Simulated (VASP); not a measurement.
# LiNbO3 (R-3) in VASP: a series of runs

Runs on LiNbO3. Level: LDA. Tasks: relaxation of cell and atoms, single point.

All numbers are computed with VASP 6.6.1; they aren't measurements. Logs are shortened: lines on timing, memory, paths and dates and some standing lists are left out, and cuts for length are marked.

**1. The cell of the first run**

The structure is trigonal, space group R-3 (No. 148). Conventional cell: a = 5.150 Å, b = 5.150 Å, c = 13.922 Å, α = 90.00°, β = 90.00°, γ = 120.00°. Li (site symmetry 3) has 6 O at 2.11 to 2.20 Å within 2.8 Å. Nb (site symmetry 3) has 6 O at 1.88 to 2.10 Å within 2.5 Å. Within 2.7 Å of O (site symmetry 1) lie 2 Nb at 1.88 to 2.10 Å and 2 Li at 2.11 to 2.20 Å and 3 O at 2.57 to 2.70 Å.

**2. Relaxation of cell and atoms, LDA**

INCAR

```
  PREC = Accurate
  ENCUT = 600
  EDIFF = 1E-6
  ISMEAR = 0
  SIGMA = 0.02
  LREAL = False
  LASPH = True
  NELM = 80
  ALGO = Normal
  ISIF = 3
  LWAVE = False
  LCHARG = False
  IBRION = 2
  NSW = 100
  EDIFFG = -0.005
  LUSENCCL = False
```

KPOINTS

```
regular mesh
0
Gamma
  6 6 6
```

POSCAR

```
LiNbO3
1.0
    2.5747575359      1.4865369564      4.6406330563
   -2.5747575359      1.4865369564      4.6406330563
    0.0000000000     -2.9730739129      4.6406330563
Li Nb O
2 2 6
Direct
    0.3564976665      0.3564976665      0.3564976665
    0.6435023335      0.6435023335      0.6435023335
    0.1442743548      0.1442743548      0.1442743548
    0.8557256452      0.8557256452      0.8557256452
    0.5598573988      0.9567881957      0.2188714441
    0.2188714441      0.5598573988      0.9567881957
    0.9567881957      0.2188714441      0.5598573988
    0.4401426012      0.0432118043      0.7811285559
    0.7811285559      0.4401426012      0.0432118043
    0.0432118043      0.7811285559      0.4401426012
```

Potentials or basis: VASP PAW LDA potentials, release 64 (Li_sv, Nb_sv, O).

Started as:

```console
> cat potpaw_LDA.64/Li_sv/POTCAR potpaw_LDA.64/Nb_sv/POTCAR potpaw_LDA.64/O/POTCAR > POTCAR
> mpirun -np 1 vasp_std > vasp.out
```

OUTCAR:

```text
PREC = Accurate
   ENCUT = 600
   EDIFF = 1E-6
   ISMEAR = 0
   LREAL = False
   LASPH = True
   NELM = 80
   ISIF = 3
   IBRION = 2
   NSW = 100
   EDIFFG = -0.005

 ion  position               nearest neighbor table
   1  0.356  0.356  0.356-   9 2.11   8 2.11  10 2.11   7 2.20   6 2.20   5 2.20
   2  0.644  0.644  0.644-   6 2.11   5 2.11   7 2.11  10 2.20   9 2.20   8 2.20
   3  0.144  0.144  0.144-  10 1.88   8 1.88   9 1.88   6 2.10   7 2.10   5 2.10   4 3.04   4 3.04
                             4 3.04
   4  0.856  0.856  0.856-   7 1.88   5 1.88   6 1.88   9 2.10  10 2.10   8 2.10   3 3.04   3 3.04
                             3 3.04
   5  0.560  0.957  0.219-   4 1.88   3 2.10   2 2.11   1 2.20
   6  0.219  0.560  0.957-   4 1.88   3 2.10   2 2.11   1 2.20
   7  0.957  0.219  0.560-   4 1.88   3 2.10   2 2.11   1 2.20
   8  0.440  0.043  0.781-   3 1.88   4 2.10   1 2.11   2 2.20
   9  0.781  0.440  0.043-   3 1.88   4 2.10   1 2.11   2 2.20
  10  0.043  0.781  0.440-   3 1.88   4 2.10   1 2.11   2 2.20

  LATTYP: Found a trigonal (rhomboedric) cell.
 ALAT       =     5.5113195929
 COS(alpha) =     0.5634927314

  Lattice vectors:

 A1 = (   2.5747575359,   1.4865369564,   4.6406330563)
 A2 = (  -2.5747575359,   1.4865369564,   4.6406330563)
 A3 = (   0.0000000000,  -2.9730739129,   4.6406330563)

Analysis of symmetry for initial positions (statically):
=====================================================================
 Subroutine PRICEL returns:
 Original cell was already a primitive cell.

 Routine SETGRP: Setting up the symmetry group for a
 trigonal (rhombohedral) supercell.

 Subroutine GETGRP returns: Found  6 space group operations
 (whereof  6 operations were pure point group operations)
 out of a pool of 12 trial point group operations.

The static configuration has the point symmetry S_6 .

Analysis of symmetry for dynamics (positions and initial velocities):
=====================================================================
 Subroutine PRICEL returns:
 Original cell was already a primitive cell.

 Routine SETGRP: Setting up the symmetry group for a
 trigonal (rhombohedral) supercell.

 Subroutine GETGRP returns: Found  6 space group operations
 (whereof  6 operations were pure point group operations)
 out of a pool of 12 trial point group operations.

The dynamic configuration has the point symmetry S_6 .

 Subroutine INISYM returns: Found  6 space group operations
 (whereof  6 operations are pure point group operations),
 and found     1 'primitive' translations

----------------------------------------------------------------------------------------

                                     Primitive cell

  volume of cell :     106.5714

  direct lattice vectors                    reciprocal lattice vectors
     2.574757536  1.486536956  4.640633056     0.194193043  0.112117405  0.071829280
    -2.574757536  1.486536956  4.640633056    -0.194193043  0.112117405  0.071829280
     0.000000000 -2.973073913  4.640633056     0.000000000 -0.224234811  0.071829280

  length of vectors
     5.511319593  5.511319593  5.511319593     0.235458480  0.235458480  0.235458480

  position of ions in fractional coordinates (direct lattice)
     0.356497666  0.356497666  0.356497666
     0.643502334  0.643502334  0.643502334
     0.144274355  0.144274355  0.144274355
     0.855725645  0.855725645  0.855725645
     0.559857399  0.956788196  0.218871444
     0.218871444  0.559857399  0.956788196
     0.956788196  0.218871444  0.559857399
     0.440142601  0.043211804  0.781128556
     0.781128556  0.440142601  0.043211804
     0.043211804  0.781128556  0.440142601

  ion indices of the primitive-cell ions
   primitive index   ion index
                 1           1
                 2           2
                 3           3
                 4           4
                 5           5
                 6           6
                 7           7
                 8           8
                 9           9
                10          10

[... 48 lines left out ...]
     AMIX     =   0.40;   BMIX     =  1.00
     AMIX_MAG =   1.60;   BMIX_MAG =  1.00
  volume/ion in A,a.u.               =      10.66        71.92
  Fermi-wavevector in a.u.,A,eV,Ry     =   1.409389  2.663360 27.026315  1.986378
  Thomas-Fermi vector in A             =   2.531450
   LORBIT       =      0    0 simple, 1 ext, 2 COOP (PROOUT), +10 PAW based schemes
   GGA     = CA    functional components
   LHFCALC =     F    Hartree Fock is set to
   AEXX    =    0.0000 exact exchange contribution
   IVDW    =     0    specifies the selected vdW correction
   LEPSILON=     F    determine dielectric tensor
   LRPA    =     F    only Hartree local field effects (RPA)
 conjugate gradient relaxation of ions
 non-spin polarized calculation
 Gauss-broadening in eV      SIGMA  =   0.02
  energy-cutoff  :      600.00
  volume of cell :      106.57
 maximum number of plane-waves:      3582
 NGX is ok and might be reduce to    48
   NGX = 23   NGY = 23   NGZ = 23

--------------------------------------- Ionic step        1  -------------------------------------------

 number of electron      68.0000004 magnetization

 Free energy of the ion-electron system (eV)
  ---------------------------------------------------
  ext. energy  EPLUGINS =         0.00000000
  ---------------------------------------------------
  free energy    TOTEN  =       -87.19379251 eV

  energy without entropy =      -87.19379251  energy(sigma->0) =      -87.19379251

------------------------ aborting loop because EDIFF is reached ----------------------------------------

  FORCE on cell =-STRESS in cart. coord.  units (eV):
  Direction    XX          YY          ZZ          XY          YZ          ZX
  --------------------------------------------------------------------------------------
  -------------------------------------------------------------------------------------
  Total       -0.0546279     -0.0546279     -0.3392301     -0.0000000      0.0000000      0.0000000
  in kB       -0.8212679     -0.8212679     -5.0999330     -0.0000002      0.0000000      0.0000000
  external PRESSURE =      -2.2474896 kB  Pullay stress =       0.0000000 kB
[... 113 lines left out ...]
  FREE ENERGIE OF THE ION-ELECTRON SYSTEM (eV)
  ---------------------------------------------------
  free  energy   TOTEN  =       -87.1958880063 eV

  energy  without entropy=      -87.1958880063  energy(sigma->0) =      -87.19588801

[... ionic steps 4 to 14 ...]

--------------------------------------- Ionic step       15  -------------------------------------------

 number of electron      68.0000001 magnetization

------------------------ aborting loop because EDIFF is reached ----------------------------------------
[... 83 lines left out ...]
--------------------------------------- Ionic step       17  -------------------------------------------

 number of electron      68.0000001 magnetization

 Free energy of the ion-electron system (eV)
  ---------------------------------------------------
  ext. energy  EPLUGINS =         0.00000000
  ---------------------------------------------------
  free energy    TOTEN  =       -87.19769502 eV

  energy without entropy =      -87.19769502  energy(sigma->0) =      -87.19769502

 E-fermi :   3.3159     XC(G=0): -11.3248

 val. band max:        3.1960893698   @ k =  -0.3333  -0.3333   0.1667
 cond. band min:       7.1238011623   @ k =  -0.3333   0.1667   0.1667
 fundamental gap:      3.9277117925
 Fermi energy:         3.3159095178

 k-point     1 :       0.0000    0.0000    0.0000
  band No.  band energies     occupation
      1     -50.4108      2.00000
      2     -50.3072      2.00000
      3     -37.9436      2.00000
      4     -37.9293      2.00000
      5     -27.1564      2.00000
      6     -27.1564      2.00000
[... 1021 lines left out ...]
     39       8.5231      0.00000
     40       8.5928      0.00000

 [... further k-points ...]

------------------------ aborting loop because EDIFF is reached ----------------------------------------

  FORCE on cell =-STRESS in cart. coord.  units (eV):
  Direction    XX          YY          ZZ          XY          YZ          ZX
  --------------------------------------------------------------------------------------
  -------------------------------------------------------------------------------------
  Total        0.0059354      0.0059354      0.0273673     -0.0000000     -0.0000000     -0.0000000
  in kB        0.0901025      0.0901025      0.4154528     -0.0000004     -0.0000000     -0.0000000
  external PRESSURE =       0.1985526 kB  Pullay stress =       0.0000000 kB
[... 25 lines left out ...]
  FREE ENERGIE OF THE ION-ELECTRON SYSTEM (eV)
  ---------------------------------------------------
  free  energy   TOTEN  =       -87.1976950210 eV

  energy  without entropy=      -87.1976950210  energy(sigma->0) =      -87.19769502

 reached required accuracy - stopping structural energy minimisation
```

It took 20 min on 1 × NVIDIA H100 80GB with 1 thread of AMD EPYC 7R13 (Zen 3), shared host; peak memory 1.4 GiB.

Results:

| Property | Result |
| --- | --- |
| Free energy | -87.1977 eV |
| Relaxed volume | 10.55 Å³/atom |
| Relaxed cell | a = 5.481 Å, b = 5.481 Å, c = 5.481 Å, α = 55.96°, β = 55.96°, γ = 55.96° |
| Space group after relaxing (to 0.1 Å) | R-3 (No. 148) |
| Energy gained by relaxing | 0.4 meV/atom |
| Ionic steps | 17 |
| Pressure after relaxing | 0.0 GPa |
| Largest force after relaxing | 0.005 eV/Å |
| Band gap on the k mesh | 3.93 eV (least direct gap 3.94 eV) |

Forces in eV/Å, atoms in the order of the input:
```
Li   0.000  0.000  0.005
Li   0.000  0.000 -0.005
Nb   0.000  0.000 -0.003
Nb   0.000  0.000  0.003
O    0.003  0.001  0.000
O   -0.003  0.002  0.000
O   -0.001 -0.003  0.000
O   -0.003 -0.001  0.000
O    0.003 -0.002  0.000
O    0.001  0.003  0.000
```

Step by step:
| step | energy change (eV) | largest force (eV/Å) | pressure (GPa) | volume (Å³) |
| --- | --- | --- | --- | --- |
| 1 | 0.0000 | 0.0927 | -0.22 | 106.57 |
| 2 | -0.0020 | 0.0329 | -0.57 | 106.34 |
| 3 | -0.0021 | 0.0578 | -0.70 | 106.25 |
| 4 | -0.0031 | 0.0577 | -0.30 | 105.91 |
| 5 | -0.0031 | 0.0575 | 0.50 | 105.29 |
| 6 | -0.0034 | 0.0575 | 0.13 | 105.59 |
| 7 | -0.0034 | 0.0576 | 0.09 | 105.61 |
| 8 | -0.0036 | 0.0387 | 0.07 | 105.61 |
| 9 | -0.0039 | 0.0112 | 0.02 | 105.62 |
| 10 | -0.0039 | 0.0123 | 0.01 | 105.62 |
| 11 | -0.0039 | 0.0148 | 0.01 | 105.62 |
| 12 | -0.0039 | 0.0128 | 0.01 | 105.62 |
| 13 | -0.0039 | 0.0062 | -0.06 | 105.62 |
| 14 | -0.0039 | 0.0061 | -0.08 | 105.63 |
| 15 | -0.0039 | 0.0058 | -0.07 | 105.60 |
| 16 | -0.0039 | 0.0052 | 0.03 | 105.52 |
| 17 | -0.0039 | 0.0048 | 0.02 | 105.54 |

Final structure:
```cif
data_structure
_symmetry_space_group_name_H-M 'P 1'
_symmetry_Int_Tables_number 1
_cell_length_a 5.4813
_cell_length_b 5.4813
_cell_length_c 5.4813
_cell_angle_alpha 55.958
_cell_angle_beta 55.958
_cell_angle_gamma 55.958
_cell_volume 105.54
loop_
_atom_site_label
_atom_site_type_symbol
_atom_site_fract_x
_atom_site_fract_y
_atom_site_fract_z
_atom_site_occupancy
Li1 Li 0.35660 0.35660 0.35660 1
Li2 Li 0.64340 0.64340 0.64340 1
Nb1 Nb 0.14409 0.14409 0.14409 1
Nb2 Nb 0.85591 0.85591 0.85591 1
O1 O 0.56002 0.95624 0.22090 1
O2 O 0.22090 0.56002 0.95624 1
O3 O 0.95624 0.22090 0.56002 1
O4 O 0.43998 0.04376 0.77910 1
O5 O 0.77910 0.43998 0.04376 1
O6 O 0.04376 0.77910 0.43998 1
```

Caveat: the cutoff is under 1.25 times the usual one of these potentials, so pressure, stress and relaxed cells hold a basis-set (Pulay) error. Zero-point motion and thermal expansion aren't in these numbers.

(Part 1 of 2 ends here.)
